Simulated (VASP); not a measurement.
Set up this calculation in VASP 6.6.1, as the native input.

- Task: single point
- Functional: PBEsol
- Potentials or basis: VASP PAW PBE potentials, release 64 (Na_pv)
- Cutoff: 500 eV
- k mesh: 15 × 15 × 15
- Occupations: fermi-dirac, width 0.05 eV
- Spin: no spin polarisation
- Dipole correction: no
- Further INCAR settings: ALGO = Normal; EDIFF = 1e-06; NBANDS = 10

The structure of Na lies in POSCAR:

```
Na
1.0
    2.4720539256      0.0000000000      0.0000000000
    0.0000000000      2.4720539256      0.0000000000
    0.0000000000      0.0000000000      2.4720539256
Na
1
Direct
    0.0000000000      0.0000000000      0.0000000000
```

This isn't the form of Na at room conditions, which is bcc.

These files were run (other wordings do the same):

INCAR

```
ALGO     = Normal         # electronic algorithm
EDIFF    = 1E-6           # SCF threshold, eV
ENCUT    = 500            # plane-wave cutoff, eV
GGA      = PS             # functional
GGA_COMPAT= F            
ISIF     = 2              # what is computed and relaxed
ISMEAR   = -1             # smearing method
LASPH    = T              # aspherical terms in the spheres
LCHARG   = T              # write CHGCAR
LELF     = T              # ELF
LREAL    = F              # projectors in reciprocal space
LVHAR    = T            
LWAVE    = F              # write WAVECAR
NBANDS   = 10             # bands
NELM     = 120            # most SCF steps
PREC     = Accurate       # precision mode
SIGMA    = 0.05           # smearing width, eV
```

KPOINTS

```
k-points
0
Gamma
  15 15 15
```

Potentials or basis: VASP PAW PBE potentials, release 64 (Na_pv).

Launch:

```bash
$ cat potpaw_PBE.64/Na_pv/POTCAR > POTCAR
$ mpirun -np 1 vasp_std > vasp.out
```

Results of the run:

```json
{
 "Pressure": "34.9 GPa",
 "Band gap on the k mesh": "zero (an odd number of electrons rules out a gap without spin polarisation)"
}
```

Caveat: the cell stands under pressure; the PAW data sets were made with another functional, which shifts forces and pressure a little.

It took 4.7 s on 1 thread of Intel Xeon 8481C (shared host), peak memory 0.12 GiB.
